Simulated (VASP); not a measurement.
# YSb2 (C222) in VASP: settings compared, part 2 of 2

VASP 6.6.1. The steps go on from the part before.

## 3. Single point, PBE-based screened hybrid with 10 % exact exchange

The input, POSCAR:

```
YSb2
1.0
    1.8012540000     -3.1850150000      0.0000000000
    1.8012540000      3.1850150000      0.0000000000
    0.0000000000      0.0000000000      7.5164550000
Sb Y
2 1
Direct
    0.0000000000      0.5000000000      0.3262350000
    0.5000000000      0.0000000000      0.6737650000
    0.0000000000      0.0000000000      0.0000000000
```

The input, INCAR.step1:

```
SYSTEM = YSb2
PREC = Accurate ; ENCUT = 400
EDIFF = 1E-5 ; ISMEAR = -1
SIGMA = 0.05 ; LREAL = .FALSE.
LASPH = .TRUE. ; NELM = 120
ALGO = Normal ; ISIF = 2
LWAVE = .TRUE. ; LCHARG = .FALSE.
NBANDS = 18 ; GGA = PE
GGA_COMPAT = .FALSE.
```

The input, INCAR.step2:

```
SYSTEM = YSb2
PREC = Accurate ; ENCUT = 400
EDIFF = 1E-6 ; ISMEAR = -1
SIGMA = 0.05 ; LREAL = .FALSE.
LASPH = .TRUE. ; NELM = 120
ALGO = Normal ; ISIF = 2
LWAVE = .FALSE. ; LCHARG = .FALSE.
GGA = PE ; LHFCALC = .TRUE.
AEXX = 0.1 ; HFSCREEN = 0.2078699
PRECFOCK = Normal ; NBANDS = 18
ISTART = 1 ; GGA_COMPAT = .FALSE.
```

The input, KPOINTS:

```
Automatic mesh
0
G
  5 5 2
  0 0 0
```

Potentials or basis: VASP PAW PBE potentials, release 64 (Sb, Y_sv).

Started as:

```sh
> cat potpaw_PBE.64/Sb/POTCAR potpaw_PBE.64/Y_sv/POTCAR > POTCAR
> cp INCAR.step1 INCAR
> mpirun -np 1 vasp_std > vasp.out
> cp INCAR.step2 INCAR
> mpirun -np 1 vasp_std > vasp.out
```

OUTCAR:

```text
SYSTEM = YSb2
   PREC = Accurate
   ENCUT = 400
   EDIFF = 1E-6
   ISMEAR = -1
   LREAL = .FALSE.
   LASPH = .TRUE.
   NELM = 120
   ISIF = 2
   GGA = PE
   LHFCALC = .TRUE.
   AEXX = 0.1
   HFSCREEN = 0.2078699
   PRECFOCK = Normal
   ISTART = 1

 ion  position               nearest neighbor table
   1  0.000  0.500  0.326-   3 3.06   3 3.06   2 3.17   2 3.17   3 3.98   3 3.98
   2  0.500  0.000  0.674-   3 3.06   3 3.06   1 3.17   1 3.17   3 3.98   3 3.98
   3  0.000  0.000  0.000-   1 3.06   2 3.06   1 3.06   2 3.06   1 3.98   2 3.98   1 3.98   2 3.98

  LATTYP: Found a base centered orthorhombic cell.
 ALAT       =     3.6025080000
 B/A-ratio  =     1.7682209172
 C/A-ratio  =     2.0864506061

  Lattice vectors:

 A1 = (   1.8012540000,  -3.1850150000,   0.0000000000)
 A2 = (   1.8012540000,   3.1850150000,   0.0000000000)
 A3 = (   0.0000000000,   0.0000000000,   7.5164550000)

Analysis of symmetry for initial positions (statically):
=====================================================================
 Subroutine PRICEL returns:
 Original cell was already a primitive cell.

 Routine SETGRP: Setting up the symmetry group for a
[... 169 lines left out ...]

 E-fermi :   6.1811     XC(G=0):  -9.2309

 val. band max:        6.1444969105   @ k =   0.4000   0.0000   0.0000
 cond. band min:       6.2342043364   @ k =   0.4000   0.2000   0.5000
 fundamental gap:      0.0897074259
 Fermi energy:         6.1810734590

 k-point     1 :       0.0000    0.0000    0.0000
  band No.  band energies     occupation
      1     -37.7404      2.00000
      2     -17.3021      2.00000
      3     -17.0319      2.00000
      4     -17.0130      2.00000
      5      -5.8291      2.00000
      6      -3.4632      2.00000
[... 355 lines left out ...]
      5      -4.0511      2.00000
      6      -2.1053      2.00000
[... 10 lines left out ...]
     17      10.8776      0.00000
     18      11.6666      0.00000

------------------------ aborting loop because EDIFF is reached ----------------------------------------

  FORCE on cell =-STRESS in cart. coord.  units (eV):
  Direction    XX          YY          ZZ          XY          YZ          ZX
  --------------------------------------------------------------------------------------
  -------------------------------------------------------------------------------------
  Total       -0.3122091     -0.2583820     -1.1422431      0.0000000      0.0000000      0.0000000
  in kB       -5.7999818     -4.8000241    -21.2197193      0.0000000      0.0000000      0.0000000
  external PRESSURE =     -10.6065751 kB  Pullay stress =       0.0000000 kB

 VOLUME and BASIS-vectors are now :
 -----------------------------------------------------------------------------
  energy-cutoff  :      400.00
  volume of cell :       86.24
      direct lattice vectors                 reciprocal lattice vectors
     1.801254000 -3.185015000  0.000000000     0.277584394 -0.156985132  0.000000000
     1.801254000  3.185015000  0.000000000     0.277584394  0.156985132  0.000000000
     0.000000000  0.000000000  7.516455000     0.000000000  0.000000000  0.133041440

 POSITION                                       TOTAL-FORCE (eV/Angst)
 -----------------------------------------------------------------------------------
      0.90063      1.59251      2.45213         0.000000      0.000000     -0.211836
      0.90063     -1.59251      5.06432        -0.000000      0.000000      0.211836
      0.00000      0.00000      0.00000         0.000000      0.000000      0.000000
 -----------------------------------------------------------------------------------
    total drift:                                0.000001      0.000000     -0.000000

  FREE ENERGIE OF THE ION-ELECTRON SYSTEM (eV)
  ---------------------------------------------------
  free  energy   TOTEN  =       -16.3072110074 eV

  energy  without entropy=      -16.2770403372  energy(sigma->0) =      -16.29212567
```

OUTCAR.step1:

```text
SYSTEM = YSb2
   PREC = Accurate
   ENCUT = 400
   EDIFF = 1E-5
   ISMEAR = -1
   LREAL = .FALSE.
   LASPH = .TRUE.
[... 594 lines left out ...]
      0.90063      1.59251      2.45213         0.000000     -0.000000     -0.209529
      0.90063     -1.59251      5.06432        -0.000000     -0.000000      0.209529
      0.00000      0.00000      0.00000         0.000000      0.000000      0.000000
 -----------------------------------------------------------------------------------
    total drift:                               -0.000000      0.000000      0.000000

  FREE ENERGIE OF THE ION-ELECTRON SYSTEM (eV)
  ---------------------------------------------------
  free  energy   TOTEN  =       -15.3119483630 eV

  energy  without entropy=      -15.2788947070  energy(sigma->0) =      -15.29542153
```

Run time: 50 min. Hardware: 1 thread of Intel Xeon 8259CL, shared host; peak memory 0.3 GiB.

Results:

```yaml
Free_energy: -16.3072 eV
Pressure: -1.1 GPa
Largest_force: 0.212 eV/Å
Band_gap_on_the_k_mesh: zero (an odd number of electrons rules out a gap without spin polarisation)
```

Forces on the atoms (eV/Å):
```
Sb   0.000  0.000 -0.212
Sb   0.000  0.000  0.212
Y    0.000  0.000  0.000
```

Stress tensor (GPa, compression positive):
```
-0.58  0.00  0.00
 0.00 -0.48  0.00
 0.00  0.00 -2.12
```

Caveat: the k points lie up to 0.42 Å⁻¹ apart, too coarse for converged energies and pressures of a metal; the PAW data sets were made with another functional, which shifts forces and pressure a little; spin-orbit coupling is left out, which moves the levels of the heavy elements.

## 4. Single point, PBE-based screened hybrid with 15 % exact exchange

POSCAR is that of step 3.

The input, INCAR.step1:

```
  PREC = Accurate
  ENCUT = 400
  EDIFF = 1E-5
  ISMEAR = -1
  SIGMA = 0.05
  LREAL = F
  LASPH = T
  NELM = 120
  ALGO = Normal
  ISIF = 2
  LWAVE = T
  LCHARG = F
  NBANDS = 18
  GGA = PE
  GGA_COMPAT = F
```

The input, INCAR.step2:

```
  PREC = Accurate
  ENCUT = 400
  EDIFF = 1E-6
  ISMEAR = -1
  SIGMA = 0.05
  LREAL = F
  LASPH = T
  NELM = 120
  ALGO = Normal
  ISIF = 2
  LWAVE = F
  LCHARG = F
  GGA = PE
  LHFCALC = T
  AEXX = 0.15
  HFSCREEN = 0.2078699
  PRECFOCK = Normal
  NBANDS = 18
  ISTART = 1
  GGA_COMPAT = F
```

The input, KPOINTS:

```
Automatic mesh
0
Gamma
  5 5 2
```

Potentials or basis: VASP PAW PBE potentials, release 64 (Sb, Y_sv).

Started as:

```sh
> cat potpaw_PBE.64/Sb/POTCAR potpaw_PBE.64/Y_sv/POTCAR > POTCAR
> cp INCAR.step1 INCAR
> mpirun -np 1 vasp_std > vasp.out
> cp INCAR.step2 INCAR
> mpirun -np 1 vasp_std > vasp.out
```

OUTCAR:

```text
PREC = Accurate
   ENCUT = 400
   EDIFF = 1E-6
   ISMEAR = -1
   LREAL = F
   LASPH = T
   NELM = 120
   ISIF = 2
   GGA = PE
   LHFCALC = T
   AEXX = 0.15
   HFSCREEN = 0.2078699
   PRECFOCK = Normal
   ISTART = 1

 ion  position               nearest neighbor table
   1  0.000  0.500  0.326-   3 3.06   3 3.06   2 3.17   2 3.17   3 3.98   3 3.98
   2  0.500  0.000  0.674-   3 3.06   3 3.06   1 3.17   1 3.17   3 3.98   3 3.98
   3  0.000  0.000  0.000-   1 3.06   2 3.06   1 3.06   2 3.06   1 3.98   2 3.98   1 3.98   2 3.98
[... 574 lines left out ...]

  FORCE on cell =-STRESS in cart. coord.  units (eV):
  Direction    XX          YY          ZZ          XY          YZ          ZX
  --------------------------------------------------------------------------------------
  -------------------------------------------------------------------------------------
  Total       -0.4215595     -0.3885402     -1.5239147      0.0000000      0.0000000      0.0000000
  in kB       -7.8314108     -7.2180028    -28.3101223      0.0000000      0.0000000      0.0000000
  external PRESSURE =     -14.4531786 kB  Pullay stress =       0.0000000 kB

 VOLUME and BASIS-vectors are now :
 -----------------------------------------------------------------------------
  energy-cutoff  :      400.00
  volume of cell :       86.24
      direct lattice vectors                 reciprocal lattice vectors
     1.801254000 -3.185015000  0.000000000     0.277584394 -0.156985132  0.000000000
     1.801254000  3.185015000  0.000000000     0.277584394  0.156985132  0.000000000
     0.000000000  0.000000000  7.516455000     0.000000000  0.000000000  0.133041440

 POSITION                                       TOTAL-FORCE (eV/Angst)
 -----------------------------------------------------------------------------------
      0.90063      1.59251      2.45213        -0.000000     -0.000000     -0.213501
      0.90063     -1.59251      5.06432         0.000000      0.000000      0.213501
      0.00000      0.00000      0.00000         0.000000      0.000000      0.000000
 -----------------------------------------------------------------------------------
    total drift:                                0.000000      0.000000      0.000001

  FREE ENERGIE OF THE ION-ELECTRON SYSTEM (eV)
  ---------------------------------------------------
  free  energy   TOTEN  =       -16.8460242735 eV

  energy  without entropy=      -16.8175851624  energy(sigma->0) =      -16.83180472
```

OUTCAR.step1:

```text
PREC = Accurate
   ENCUT = 400
   EDIFF = 1E-5
   ISMEAR = -1
   LREAL = F
   LASPH = T
[... 594 lines left out ...]
      0.90063      1.59251      2.45213         0.000000     -0.000000     -0.209529
      0.90063     -1.59251      5.06432        -0.000000     -0.000000      0.209529
      0.00000      0.00000      0.00000         0.000000      0.000000      0.000000
 -----------------------------------------------------------------------------------
    total drift:                               -0.000000      0.000000      0.000000

  FREE ENERGIE OF THE ION-ELECTRON SYSTEM (eV)
  ---------------------------------------------------
  free  energy   TOTEN  =       -15.3119483630 eV

  energy  without entropy=      -15.2788947070  energy(sigma->0) =      -15.29542153
```

OSZICAR.step1:

```text
N       E                     dE             d eps       ncg     rms          rms(c)
DAV:   1     0.706783289476E+02    0.70678E+02   -0.75292E+03   648   0.810E+02
DAV:   2    -0.113563418619E+02   -0.82035E+02   -0.80205E+02   854   0.190E+02
DAV:   3    -0.154820653405E+02   -0.41257E+01   -0.40685E+01   930   0.347E+01
DAV:   4    -0.156169370600E+02   -0.13487E+00   -0.13449E+00   866   0.580E+00
DAV:   5    -0.156203451055E+02   -0.34080E-02   -0.34073E-02   916   0.789E-01    0.263E+01
DAV:   6    -0.153732938527E+02    0.24705E+00   -0.30681E-01   766   0.304E+00    0.164E+01
DAV:   7    -0.153217393319E+02    0.51555E-01   -0.48175E-01   770   0.371E+00    0.129E+00
DAV:   8    -0.153128217321E+02    0.89176E-02   -0.86174E-02   730   0.151E+00    0.700E-01
DAV:   9    -0.153120197157E+02    0.80202E-03   -0.10672E-02   796   0.497E-01    0.118E-01
DAV:  10    -0.153119463375E+02    0.73378E-04   -0.46570E-04   760   0.133E-01    0.503E-02
DAV:  11    -0.153119483630E+02   -0.20255E-05   -0.39913E-05   816   0.394E-02
   1 F= -.15311948E+02 E0= -.15295422E+02  d E =-.330537E-01
```

Wall time 52 min (1 thread of Intel Xeon 8259CL, shared host); peak memory 0.3 GiB.

What came out:

```yaml
Free_energy: -16.8460 eV
Pressure: -1.4 GPa
Largest_force: 0.214 eV/Å
Band_gap_on_the_k_mesh: zero (an odd number of electrons rules out a gap without spin polarisation)
```

Forces in eV/Å, atoms in the order of the input:
```
Sb   0.000  0.000 -0.214
Sb   0.000  0.000  0.214
Y    0.000  0.000  0.000
```

Caveat: the k points lie up to 0.42 Å⁻¹ apart, too coarse for converged energies and pressures of a metal; the PAW data sets were made with another functional, which shifts forces and pressure a little; spin-orbit coupling is left out, which moves the levels of the heavy elements.

## 5. Overview

```tsv
level	smearing	share of exact exchange	screening parameter	gap on the mesh (eV)	pressure (GPa)	largest force (eV/Å)
HSE06	gaussian 0.05 eV	0.25	0.2079 1/Å	none	-2.3	0.22
PBE-based screened hybrid with 10 % exact exchange	fermi-dirac 0.05 eV	0.1	0.20787 1/Å	none	-1.1	0.21
PBE-based screened hybrid with 15 % exact exchange	fermi-dirac 0.05 eV	0.15	0.20787 1/Å	none	-1.4	0.21
```

Alike in all rows: task single point; potentials or basis VASP PAW PBE potentials, release 64 (Sb, Y_sv); no spin polarisation; cell as given; k mesh 5 × 5 × 2; cutoff (eV) 400.

Caveats: all runs use coarse meshes; the PAW data sets were made with another functional, which shifts forces and pressure a little; spin-orbit coupling is left out, which moves the levels of the heavy elements.

Absolute energies hang on the potentials; compare differences alone.
